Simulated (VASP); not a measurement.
# CrB2 (P6/mmm) in VASP: a series of runs

CrB2 is run at these levels: LDA; tasks: vibrations by perturbation theory, elastic constants.

Program: VASP 6.6.1. These are calculated values, not measurements. Logs are shortened: lines on timing, memory, paths and dates and some standing lists are left out, and cuts for length are marked.

**1. The cell of the first run**

The structure is hexagonal, space group P6/mmm (No. 191). Conventional cell: a = 2.942 Å, b = 2.942 Å, c = 2.854 Å, α = 90.00°, β = 90.00°, γ = 120.00°. Within 3.0 Å of Cr (site symmetry 6/mmm) lie 12 B at 2.22 Å and 8 Cr at 2.85 to 2.94 Å. B (site symmetry -6m2) has 3 B at 1.70 Å and 6 Cr at 2.22 Å within 2.3 Å.

**2. Vibrations by perturbation theory, LDA**

Input file INCAR:

```
  ALGO = Normal
  EDIFF = 1E-8
  ENCUT = 520
  IBRION = 8
  ISIF = 2
  ISMEAR = -1
  LASPH = T
  LCHARG = T
  LREAL = F
  LWAVE = F
  NBANDS = 16
  NELM = 100
  NSW = 1
  PREC = Accurate
  SIGMA = 0.15
```

Input file KPOINTS:

```
k-points
0
Gamma
  18 18 14
```

Input file POSCAR:

```
CrB2
1.0
    2.9416025938      0.0000000000      0.0000000000
   -1.4708012969      2.5475025741      0.0000000000
    0.0000000000      0.0000000000      2.8538664798
Cr B
1 2
Direct
    0.0000000000      0.0000000000      0.0000000000
    0.3333333333      0.6666666667      0.5000000000
    0.6666666667      0.3333333333      0.5000000000
```

Potentials or basis: VASP PAW LDA potentials, release 64 (Cr_pv, B).

Started as:

```
$ cat potpaw_LDA.64/Cr_pv/POTCAR potpaw_LDA.64/B/POTCAR > POTCAR
$ mpirun -np 1 vasp_std > vasp.out
```

OUTCAR:

```text
EDIFF = 1E-8
   ENCUT = 520
   IBRION = 8
   ISIF = 2
   ISMEAR = -1
   LASPH = T
   LREAL = F
   NELM = 100
   NSW = 1
   PREC = Accurate

 ion  position               nearest neighbor table
   1  0.000  0.000  0.000-   2 2.22   3 2.22   2 2.22   3 2.22   3 2.22   3 2.22   2 2.22   2 2.22
                             3 2.22   3 2.22   2 2.22   2 2.22
   2  0.333  0.667  0.500-   3 1.70   3 1.70   3 1.70   1 2.22   1 2.22   1 2.22   1 2.22   1 2.22
                             1 2.22
   3  0.667  0.333  0.500-   2 1.70   2 1.70   2 1.70   1 2.22   1 2.22   1 2.22   1 2.22   1 2.22
                             1 2.22

  LATTYP: Found a hexagonal cell.
 ALAT       =     2.9416025938
 C/A-ratio  =     0.9701740425

  Lattice vectors:

 A1 = (   2.9416025938,   0.0000000000,   0.0000000000)
 A2 = (  -1.4708012969,   2.5475025741,   0.0000000000)
 A3 = (   0.0000000000,   0.0000000000,   2.8538664798)

Analysis of symmetry for initial positions (statically):
=====================================================================
 Subroutine PRICEL returns:
 Original cell was already a primitive cell.

 Routine SETGRP: Setting up the symmetry group for a
 hexagonal supercell.

 Subroutine GETGRP returns: Found 24 space group operations
 (whereof 24 operations were pure point group operations)
 out of a pool of 24 trial point group operations.

The static configuration has the point symmetry D_6h.

Analysis of symmetry for dynamics (positions and initial velocities):
=====================================================================
 Subroutine PRICEL returns:
 Original cell was already a primitive cell.

 Routine SETGRP: Setting up the symmetry group for a
 hexagonal supercell.

 Subroutine GETGRP returns: Found 24 space group operations
 (whereof 24 operations were pure point group operations)
 out of a pool of 24 trial point group operations.

The dynamic configuration has the point symmetry D_6h.

 Subroutine INISYM returns: Found 24 space group operations
 (whereof 24 operations are pure point group operations),
 and found     1 'primitive' translations

----------------------------------------------------------------------------------------

                                     Primitive cell

  volume of cell :      21.3861

  direct lattice vectors                    reciprocal lattice vectors
     2.941602594  0.000000000  0.000000000     0.339950747  0.196270655  0.000000000
    -1.470801297  2.547502574  0.000000000     0.000000000  0.392541311  0.000000000
     0.000000000  0.000000000  2.853866480     0.000000000  0.000000000  0.350401817

  length of vectors
     2.941602594  2.941602594  2.853866480     0.392541311  0.392541311  0.350401817

  position of ions in fractional coordinates (direct lattice)
     0.000000000  0.000000000  0.000000000
     0.333333333  0.666666667  0.500000000
     0.666666667  0.333333333  0.500000000

  ion indices of the primitive-cell ions
   primitive index   ion index
                 1           1
                 2           2
                 3           3

----------------------------------------------------------------------------------------

 KPOINTS: k-points

Automatic generation of k-mesh.
 Grid dimensions read from file:
 generate k-points for:   18   18   14

 Generating k-lattice:

  Cartesian coordinates                     Fractional coordinates (reciprocal lattice)
     0.018886153  0.010903925  0.000000000     0.055555556 -0.000000000  0.000000000
[... 98 lines left out ...]

 number of electron      17.9999995 magnetization

 Free energy of the ion-electron system (eV)
  ---------------------------------------------------
  ext. energy  EPLUGINS =         0.00000000
  ---------------------------------------------------
  free energy    TOTEN  =       -26.79177802 eV

  energy without entropy =      -26.62656211  energy(sigma->0) =      -26.70917006

 E-fermi :  11.8160     XC(G=0): -13.8822

 val. band max:       11.8151630490   @ k =   0.3889   0.1111   0.0000
 cond. band min:      11.8232985608   @ k =   0.0556   0.0000   0.3571
 fundamental gap:      0.0081355118
 Fermi energy:        11.8159595487

 k-point     1 :       0.0000    0.0000    0.0000
  band No.  band energies     occupation
      1     -31.6025      2.00000
      2     -31.3899      2.00000
      3     -31.3899      2.00000
      4      -3.6158      2.00000
      5       7.1534      2.00000
      6       7.1534      2.00000
[... 433 lines left out ...]
      3     -31.4552      2.00000
      4       0.0844      2.00000
      5       1.7837      2.00000
      6       5.7021      2.00000
[... 8 lines left out ...]
     15      20.2046      0.00000
     16      20.5552      0.00000

 [... further k-points ...]

------------------------ aborting loop because EDIFF is reached ----------------------------------------

  FORCE on cell =-STRESS in cart. coord.  units (eV):
  Direction    XX          YY          ZZ          XY          YZ          ZX
  --------------------------------------------------------------------------------------
  -------------------------------------------------------------------------------------
  Total        0.3502086      0.3502086      0.3170943     -0.0000000      0.0000000      0.0000000
  in kB       26.2364514     26.2364514     23.7556432     -0.0000000      0.0000000      0.0000000
  external PRESSURE =      25.4095153 kB  Pullay stress =       0.0000000 kB

 VOLUME and BASIS-vectors are now :
 -----------------------------------------------------------------------------
  energy-cutoff  :      520.00
  volume of cell :       21.39
      direct lattice vectors                 reciprocal lattice vectors
     2.941602594  0.000000000  0.000000000     0.339950747  0.196270655  0.000000000
    -1.470801297  2.547502574  0.000000000     0.000000000  0.392541311  0.000000000
     0.000000000  0.000000000  2.853866480     0.000000000  0.000000000  0.350401817

 POSITION                                       TOTAL-FORCE (eV/Angst)
 -----------------------------------------------------------------------------------
      0.00000      0.00000      0.00000         0.000000      0.000000      0.000000
     -0.00000      1.69834      1.42693         0.000000     -0.000000      0.000000
      1.47080      0.84917      1.42693        -0.000000      0.000000      0.000000
 -----------------------------------------------------------------------------------
    total drift:                               -0.000000      0.000000      0.000000

  FREE ENERGIE OF THE ION-ELECTRON SYSTEM (eV)
  ---------------------------------------------------
  free  energy   TOTEN  =       -26.7917780182 eV

  energy  without entropy=      -26.6265621063  energy(sigma->0) =      -26.70917006

[... ionic steps 2 to 3 ...]

--------------------------------------- Ionic step        4  -------------------------------------------

------------------------ aborting loop because EDIFF is reached ----------------------------------------
[... 11 lines left out ...]
[... ionic steps 8 to 8 ...]

--------------------------------------- Ionic step        9  -------------------------------------------

 Free energy of the ion-electron system (eV)
  ---------------------------------------------------
  ---------------------------------------------------
  free energy    TOTEN  =        -0.04369730 eV

  energy without entropy =       -0.04369725

------------------------ aborting loop because EDIFF is reached ----------------------------------------

 INTERNAL STRAIN TENSOR  FOR ION    2  DIRECTION 3   (eV/Angst):
 -----------------------------------------------------------------------------
     0.00869  0.00000  0.00000
     0.00000  0.00869 -0.00000
    -0.00000  0.00000 -0.02923

 INTERNAL STRAIN TENSOR FOR ION    3 for displacements in x,y,z  (eV/Angst):
          X           Y           Z          XY          YZ          ZX
  --------------------------------------------------------------------------------
  x     0.00000     0.00000     0.00000     6.00837     0.00000     0.00000
  y     6.00837    -6.00837     0.00000     0.00000     0.00000     0.00000
  z     0.00000     0.00000     0.00000    -0.00000     0.00000     0.00000

 SECOND DERIVATIVES (NOT SYMMETRIZED)
 ------------------------------------
               1X          1Y          1Z          2X          2Y          2Z          3X          3Y          3Z
  1X   -11.330603    0.000000    0.000000    5.665301    0.000000    0.000000    5.665301    0.000000    0.000000
  1Y     0.000000  -11.330603    0.000000    0.000000    5.665301    0.000000    0.000000    5.665301    0.000000
  1Z     0.000000   -0.000000  -11.886302    0.000000    0.000000    5.943151    0.000000    0.000000    5.943151
  2X     5.638287    0.000000    0.000000  -21.011631   -0.000000    0.000000   15.373344    0.000000    0.000000
  2Y     0.000000    5.638287    0.000000   -0.000000  -21.011631    0.000000    0.000000   15.373344    0.000000
  2Z     0.000000    0.000000    5.946404    0.000000    0.000000   -9.190055   -0.000000    0.000000    3.243650
  3X     5.638287    0.000000    0.000000   15.373344    0.000000    0.000000  -21.011631   -0.000000    0.000000
  3Y     0.000000    5.638287    0.000000    0.000000   15.373344    0.000000   -0.000000  -21.011631    0.000000
  3Z     0.000000    0.000000    5.946404   -0.000000    0.000000    3.243650    0.000000    0.000000   -9.190055

 Eigenvectors and eigenvalues of the dynamical matrix
 ----------------------------------------------------

   1 f  =   28.679979 THz   180.201624 2PiTHz  956.661131 cm-1   118.610810 meV
             X         Y         Z           dx          dy          dz
      0.000000  0.000000  0.000000     0.000000   -0.000000   -0.000000
     -0.000000  1.698335  1.426933    -0.000011   -0.707107   -0.000000
      1.470801  0.849168  1.426933     0.000011    0.707107   -0.000000
[... 43 lines left out ...]
   9 f/i=    0.014647 THz     0.092031 2PiTHz    0.488579 cm-1     0.060576 meV
             X         Y         Z           dx          dy          dz
      0.000000  0.000000  0.000000     0.345642   -0.765397    0.000000
     -0.000000  1.698335  1.426933     0.157984   -0.349843    0.000000
      1.470801  0.849168  1.426933     0.157984   -0.349843    0.000000

--------------------------------------------------------------------------------------------------------

 ELASTIC MODULI CONTR FROM IONIC RELAXATION (kBar)
 Direction    XX          YY          ZZ          XY          YZ          ZX
 --------------------------------------------------------------------------------
 XX        -148.6621    148.6621      0.0000     -0.0000      0.0000      0.0000
 YY         148.6621   -148.6621      0.0000      0.0000      0.0000      0.0000
 ZZ           0.0000      0.0000      0.0000      0.0000      0.0000      0.0000
 XY          -0.0000      0.0000      0.0000   -148.6621      0.0000      0.0000
 YZ           0.0000      0.0000      0.0000      0.0000      0.0000      0.0000
 ZX           0.0000      0.0000      0.0000      0.0000      0.0000      0.0000
 --------------------------------------------------------------------------------
```

It took 9.8 min on 1 thread of Intel Xeon 6975P-C (Granite Rapids), shared host; peak memory 1.1 GiB.

What came out:

- Highest phonon frequency at Γ: 957 cm⁻¹

Phonon frequencies in cm⁻¹ (negative: imaginary):
| q point | frequencies |
| --- | --- |
| (0.000, 0.000, 0.000) | 0 0 0 448 448 460 559 957 957 |

Caveat: the cell stands under pressure or tension, which shifts response properties; the run has no spin polarisation.

(Part 1 of 2 ends here.)
